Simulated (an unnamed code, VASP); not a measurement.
## MgTe: VASP beside the unnamed code

```
Mg Te
1.0
     0.00000    3.21943    3.21943
     3.21943    0.00000    3.21943
     3.21943    3.21943    0.00000
Mg Te
1 1
Cartesian
  0.0000 0.0000 0.0000
  4.8291 4.8291 4.8291
```

Alike in both runs: functional PBEsol; k mesh 8 × 8 × 8; occupations gaussian, width 0.02 eV; no spin polarisation.

The unnamed code relaxed the structure, and its values are those at the end. VASP's run is a single point on that final structure, the one shown.

```csv
,VASP,unnamed code
version,VASP 6.6.1,unnamed code
potentials or method,"VASP PAW PBE potentials, release 64 (Mg, Te), cutoff 600 eV","scalar-relativistic, plane waves, PAW"
valence electrons in the cell,8,26
```

|  | VASP | unnamed code | unnamed code less VASP |
| --- | --- | --- | --- |
| gap on the k mesh at the Fermi level (eV) | 2.35 | 2.35 | -0.002 |
| least direct gap on the mesh (eV) | 2.35 | 2.35 | -0.002 |
| pressure (GPa) | 0.0 | 0.0 | -0.04 |

VASP's potentials were made for PBE, not for PBEsol. VASP's potentials hold 8 valence electrons a cell and the unnamed code's 26, so a difference there can come from the potentials and not from the codes.

Spin-orbit coupling is off throughout.

Cost of the runs:

|  | VASP | unnamed code |
| --- | --- | --- |
| wall time | not given | 5.3 s |
| run on | 1 core | 2 threads |
| processor | Intel Xeon Platinum 8259CL (Skylake/Cascade Lake) | AMD EPYC 7R43 (Zen 3) |
| launch command | `mpirun -np 1 vasp_std > vasp.out` | `dft run input.yaml --threads 2 --pin off --max-ram 5120MiB --backend cpu --events-out ev --progress --plain --runs-dir out` |

Each run was timed once on a shared host, so it is rough. The unnamed code's time covers its whole relaxation, of 4 steps. The unnamed code was a development build.
